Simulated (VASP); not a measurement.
A run of VASP 6.6.1 is set up as follows.

POSCAR

```
In
1.0
    3.2673945583      0.0000000000      0.0000000000
   -1.6336972791      2.8296466917      0.0000000000
    0.0000000000      0.0000000000      5.3966798754
In
2
Direct
    0.6666666667      0.3333333333      0.7500000000
    0.3333333333      0.6666666667      0.2500000000
```

INCAR.step1

```
SYSTEM = In
PREC     = Accurate       ! precision mode
ENCUT    = 440            ! plane-wave cutoff, eV
EDIFF    = 1E-5           ! SCF threshold, eV
ISMEAR   = -1             ! smearing method
SIGMA    = 0.05           ! smearing width, eV
LREAL    = .FALSE.        ! projectors in reciprocal space
LASPH    = .TRUE.         ! aspherical terms in the spheres
NELM     = 120            ! most SCF steps
ALGO     = Normal         ! electronic algorithm
ISIF     = 2              ! what is computed and relaxed
LWAVE    = .TRUE.         ! write WAVECAR
GGA      = PE             ! functional
NBANDS   = 20             ! bands
GGA_COMPAT= .FALSE.
```

The input INCAR.step2:

```
SYSTEM = In
PREC     = Accurate       ! precision mode
ENCUT    = 440            ! plane-wave cutoff, eV
EDIFF    = 1E-6           ! SCF threshold, eV
ISMEAR   = -1             ! smearing method
SIGMA    = 0.05           ! smearing width, eV
LREAL    = .FALSE.        ! projectors in reciprocal space
LASPH    = .TRUE.         ! aspherical terms in the spheres
NELM     = 120            ! most SCF steps
ALGO     = Normal         ! electronic algorithm
ISIF     = 2              ! what is computed and relaxed
LWAVE    = .FALSE.        ! write WAVECAR
LCHARG   = .TRUE.         ! write CHGCAR
METAGGA  = R2SCAN         ! meta-GGA
LHFCALC  = .TRUE.         ! exact exchange
AEXX     = 0.25           ! exact-exchange fraction
LMIXTAU  = .TRUE.       
PRECFOCK = Normal       
LELF     = .TRUE.         ! ELF
LVHAR    = .TRUE.       
ISTART   = 1            
NBANDS   = 20             ! bands
GGA_COMPAT= .FALSE.
```

The input KPOINTS:

```
Automatic mesh
0
G
  5 5 3
  0 0 0
```

Potentials or basis: VASP PAW PBE potentials, release 64 (In_d).

Command:

```bash
$ cat potpaw_PBE.64/In_d/POTCAR > POTCAR
$ cp INCAR.step1 INCAR
$ mpirun -np 1 vasp_std > vasp.out
$ cp INCAR.step2 INCAR
$ mpirun -np 1 vasp_std > vasp.out
```

Problem. What does it give for the band gap on the k mesh?

Solution. Zero (bands 13 and 14 overlap by 3.40 eV).

Problem. Predict the pressure.

Solution. 1.8 GPa.

Caveat: the k points lie up to 0.44 Å⁻¹ apart, too coarse for converged energies and pressures of a metal; the PAW data sets were made with another functional, which shifts forces and pressure a little; spin-orbit coupling is left out, which moves the levels of the heavy elements.

Cost: the r2SCAN0 single point behind this (2 atoms in its input) needed 16 min of wall time on one MPI rank of virtual AMD Turin. The host was shared with other jobs.
